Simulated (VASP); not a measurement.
Crystal: C.

```
CELL_PARAMETERS angstrom
2.46497 0.00000 0.00000
-1.23249 2.13473 0.00000
0.00000 0.00000 6.74417
ATOMIC_POSITIONS crystal
C 0.00000 0.00000 0.25000
C 0.00000 0.00000 0.75000
C 0.33333 0.66667 0.25000
C 0.66667 0.33333 0.75000
```

- Program: VASP 6.6.1
- Task: relaxation of cell and atoms
- Functional: LDA
- Potentials or basis: VASP PAW LDA potentials, release 64 (C_h)
- Cutoff: 1300 eV
- k mesh: 21 × 21 × 6
- Occupations: gaussian, width 0.1 eV
- Spin: no spin polarisation

At the start: pressure -6.4 GPa; volume 8.87 Å³/atom.

Where does the relaxation end?

Over 15 steps the energy falls by 4.3 meV/atom and the volume is 8.57 Å³/atom (-3.5 %); space group P6_3/mmc (No. 194, to 0.1 Å) before and after.

The path:
```csv
step,energy change (eV),largest force (eV/Å),pressure (GPa),volume (Å³)
1,0.0000,0.0000,-6.45,35.49
2,0.0768,0.0000,16.44,33.68
3,-0.0160,0.0000,-0.30,34.95
4,-0.0160,0.0000,-0.17,34.94
5,-0.0160,0.0000,-0.04,34.93
6,-0.0161,0.0000,-0.42,34.92
7,-0.0161,0.0000,-0.53,34.92
8,-0.0161,0.0000,-0.53,34.90
9,-0.0162,0.0000,-0.49,34.86
10,-0.0164,0.0000,-0.40,34.79
11,-0.0167,0.0000,-0.22,34.65
12,-0.0171,0.0000,0.14,34.37
13,-0.0171,0.0000,0.26,34.29
14,-0.0170,0.0000,-0.31,34.22
15,-0.0171,0.0000,0.04,34.26
```

Final structure:
```
C
1.0
     2.44620    0.00000    0.00000
    -1.22310    2.11847    0.00000
     0.00000    0.00000    6.61179
C
4
Direct
  0.00000 0.00000 0.25000
  0.00000 0.00000 0.75000
  0.33333 0.66667 0.25000
  0.66667 0.33333 0.75000
```

Cost: the LDA cell relaxation behind this (4 atoms in its input) took 33 min of wall time on one MPI rank of Intel Xeon Platinum 8259CL (Skylake/Cascade Lake). Command: `mpirun -np 1 vasp_std > vasp.out`. The host was shared, so the time is rough.
